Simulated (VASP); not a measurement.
Write the native input for VASP 6.6.1 that does the following.

- Task: single point
- Functional: PBE
- Potentials or basis: VASP PAW PBE potentials, release 64 (Ga_d, Sb)
- Cutoff: 520 eV
- k mesh: 4 × 4 × 4
- Occupations: gaussian, width 0.1 eV
- Spin: no spin polarisation
- Dipole correction: no
- Further INCAR settings: ALGO = Normal; EDIFF = 1e-07; NBANDS = 24

The structure of GaSb4 lies in POSCAR:

```
GaSb4
1.0
   -3.2859233400      3.2859233400      3.2859233400
    3.2859233400     -3.2859233400      3.2859233400
    3.2859233400      3.2859233400     -3.2859233400
Ga Sb
1 4
Direct
    0.0000000000      0.0000000000      0.0000000000
    0.0000000000      0.0000000000      0.5000000000
    0.0000000000      0.5000000000      0.0000000000
    0.5000000000      0.0000000000      0.0000000000
    0.5000000000      0.5000000000      0.5000000000
```

The cell was generated, and may not be a known phase.

The input as run:

INCAR

```
ALGO = Normal
EDIFF = 1E-7
ENCUT = 520
GGA = PE
ISIF = 2
ISMEAR = 0
LASPH = True
LCHARG = False
LREAL = False
LWAVE = False
NBANDS = 24
NELM = 60
PREC = Accurate
SIGMA = 0.1
```

KPOINTS

```
k-points
0
Gamma
  4 4 4
```

Potentials or basis: VASP PAW PBE potentials, release 64 (Ga_d, Sb).

Command:

```sh
$ cat potpaw_PBE.64/Ga_d/POTCAR potpaw_PBE.64/Sb/POTCAR > POTCAR
$ mpirun -np 1 vasp_std > vasp.out
```

Results of the run:

```yaml
Pressure: 2.8 GPa
Band_gap_on_the_k_mesh: zero (an odd number of electrons rules out a gap without spin polarisation)
```

Caveat: spin-orbit coupling is left out, which moves the levels of the heavy elements; an odd number of electrons without spin polarisation forces a metal; a magnetic or distorted state may lie lower.

It took 31 s on 1 thread of Intel(R) Xeon(R) Platinum 8259CL CPU @ 2.50GHz (Skylake/Cascade Lake), with other jobs on the host, peak memory 0.25 GiB.
